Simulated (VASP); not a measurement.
# GaN (F-43m) in VASP: a series of runs, part 2 of 2

VASP 6.6.1. Earlier steps stand in the parts before.

## (4) Relaxation of cell and atoms, RPBE

This run uses another cell than the first one, of 12.02 Å³/atom.

Contents of INCAR:

```
ALGO = Normal
EDIFF = 1E-7
EDIFFG = -0.002
ENCUT = 600
GGA = RP
GGA_COMPAT = F
IBRION = 2
ISIF = 3
ISMEAR = 0
LASPH = T
LCHARG = F
LREAL = F
LWAVE = F
NELM = 120
NELMIN = 4
NSW = 100
PREC = Accurate
SIGMA = 0.02
```

Contents of KPOINTS:

```
k-points
0
Gamma
  10 10 10
```

Contents of POSCAR:

```
GaN
1.0
    0.0000000000      2.2904388879      2.2904388879
    2.2904388879      0.0000000000      2.2904388879
    2.2904388879      2.2904388879      0.0000000000
Ga N
1 1
Direct
    0.0000000000      0.0000000000      0.0000000000
    0.2500000000      0.2500000000      0.2500000000
```

Potentials or basis: VASP PAW PBE potentials, release 64 (Ga_d, N).

On the command line:

```sh
cat potpaw_PBE.64/Ga_d/POTCAR potpaw_PBE.64/N/POTCAR > POTCAR
mpirun -np 1 vasp_std > vasp.out
```

OUTCAR:

```text
EDIFF = 1E-7
   EDIFFG = -0.002
   ENCUT = 600
   GGA = RP
   IBRION = 2
   ISIF = 3
   ISMEAR = 0
   LASPH = T
   LREAL = F
   NELM = 120
   NELMIN = 4
   NSW = 100
   PREC = Accurate

 ion  position               nearest neighbor table
   1  0.000  0.000  0.000-   2 1.98   2 1.98   2 1.98   2 1.98
   2  0.250  0.250  0.250-   1 1.98   1 1.98   1 1.98   1 1.98

  LATTYP: Found a face centered cubic cell.
 ALAT       =     4.5808777758

  Lattice vectors:

 A1 = (   0.0000000000,   2.2904388879,   2.2904388879)
 A2 = (   2.2904388879,   0.0000000000,   2.2904388879)
 A3 = (   2.2904388879,   2.2904388879,   0.0000000000)

Analysis of symmetry for initial positions (statically):
=====================================================================
 Subroutine PRICEL returns:
 Original cell was already a primitive cell.

[... 268 lines left out ...]
      7       4.8909      2.00000
      8       4.8909      2.00000
      9       4.8909      2.00000
     10       6.3479      0.00000
     11      14.9534      0.00000
     12      14.9534      0.00000
     13      14.9534      0.00000
[... 354 lines left out ...]
  band No.  band energies     occupation
      1      -9.8758      2.00000
      2      -8.4078      2.00000
      3      -8.3355      2.00000
      4      -8.3350      2.00000
      5      -8.2036      2.00000
      6      -7.2877      2.00000
      7       0.0011      2.00000
      8       2.5814      2.00000
      9       2.8853      2.00000
     10       9.3318      0.00000
     11      11.7598      0.00000
     12      15.5595      0.00000
     13      17.4006      0.00000

 [... further k-points ...]

------------------------ aborting loop because EDIFF is reached ----------------------------------------

  FORCE on cell =-STRESS in cart. coord.  units (eV):
  Direction    XX          YY          ZZ          XY          YZ          ZX
  --------------------------------------------------------------------------------------
  -------------------------------------------------------------------------------------
  Total        0.0023346      0.0023346      0.0023346     -0.0000000      0.0000000     -0.0000000
  in kB        0.1554842      0.1554842      0.1554842     -0.0000000      0.0000000     -0.0000000
  external PRESSURE =       0.1554842 kB  Pullay stress =       0.0000000 kB
[... 17 lines left out ...]
  FREE ENERGIE OF THE ION-ELECTRON SYSTEM (eV)
  ---------------------------------------------------
  free  energy   TOTEN  =       -11.3366738799 eV

  energy  without entropy=      -11.3366738799  energy(sigma->0) =      -11.33667388

 reached required accuracy - stopping structural energy minimisation
```

OSZICAR:

```text
N       E                     dE             d eps       ncg     rms          rms(c)
DAV:   1     0.903433797638E+02    0.90343E+02   -0.10640E+04  1326   0.264E+03
DAV:   2    -0.566241064379E+01   -0.96006E+02   -0.89848E+02  1377   0.369E+02
DAV:   3    -0.130972181415E+02   -0.74348E+01   -0.73853E+01  1427   0.922E+01
DAV:   4    -0.132309483138E+02   -0.13373E+00   -0.13360E+00  1437   0.135E+01
[... 20 lines left out ...]
DAV:   1    -0.113367544362E+02   -0.87406E-04   -0.11113E-03  1432   0.927E-01    0.551E-02
DAV:   2    -0.113366911148E+02    0.63321E-04   -0.10388E-04  1507   0.338E-01    0.250E-02
DAV:   3    -0.113366755784E+02    0.15536E-04   -0.19810E-05  1502   0.171E-01    0.602E-03
DAV:   4    -0.113366738597E+02    0.17187E-05   -0.24262E-06  1620   0.243E-02    0.568E-04
DAV:   5    -0.113366738799E+02   -0.20249E-07   -0.90479E-08   851   0.419E-03
   3 F= -.11336674E+02 E0= -.11336674E+02  d E =-.123460E-04
```

It took 37 s on 1 thread of Intel Xeon 8481C, shared host; peak memory 0.18 GiB.

What came out:

```
Free energy                           : -11.3367 eV
Relaxed volume                        : 12.03 Å³/atom
Relaxed cell                          : a = 3.240 Å, b = 3.240 Å, c = 3.240 Å, α = 60.00°, β = 60.00°, γ = 60.00°
Space group after relaxing (to 0.1 Å) : F-43m (No. 216)
Energy gained by relaxing             : 0.0 meV/atom
Ionic steps                           : 3
Pressure after relaxing               : 0.0 GPa
Band gap on the k mesh                : 1.46 eV
```

Final structure:
```cif
data_structure
_symmetry_space_group_name_H-M 'P 1'
_symmetry_Int_Tables_number 1
_cell_length_a 3.2403
_cell_length_b 3.2403
_cell_length_c 3.2403
_cell_angle_alpha 60.000
_cell_angle_beta 60.000
_cell_angle_gamma 60.000
_cell_volume 24.06
loop_
_atom_site_label
_atom_site_type_symbol
_atom_site_fract_x
_atom_site_fract_y
_atom_site_fract_z
_atom_site_occupancy
Ga1 Ga 0.00000 0.00000 0.00000 1
N1 N 0.25000 0.25000 0.25000 1
```

Levels at points of the mesh, in eV from the valence-band top:
```
           k point  band 5  band 6  band 7  band 8  band 9  band 10  band 11  band 12  band 13
(0.00, 0.00, 0.00)  -13.15  -13.15    0.00    0.00    0.00     1.46    10.06    10.06    10.06
(0.50, 0.00, 0.00)  -13.11  -11.92   -6.68   -0.90   -0.90     4.38     8.56    10.17    10.17
(0.50, 0.50, 0.00)  -13.08  -11.50   -5.89   -2.52   -2.52     3.40     6.45    11.51    13.54
```

Caveat: the PAW data sets were made with another functional, which shifts forces and pressure a little.

## (5) The runs side by side

```csv
task,cell,k mesh,smearing,gap on the mesh (eV),pressure (GPa),relaxed volume (Å³/atom)
single point,"a = 3.242 Å, angles 60.0°, 2 atoms",10 × 10 × 10,gaussian 0.02 eV,1.45,-0.2,-
relaxation of cell and atoms,"relaxed from a = 3.187 Å, angles 60.0°, 2 atoms",8 × 8 × 8,gaussian 0.1 eV,1.46,0.0,12.03
relaxation of cell and atoms,"relaxed from a = 3.239 Å, angles 60.0°, 2 atoms",10 × 10 × 10,gaussian 0.02 eV,1.46,0.0,12.03
```

Alike in all rows: level RPBE; potentials or basis VASP PAW PBE potentials, release 64 (Ga_d, N); no spin polarisation; cutoff (eV) 600.

Caveats: the PAW data sets were made with another functional, which shifts forces and pressure a little.

Absolute energies hang on the potentials; compare differences alone.
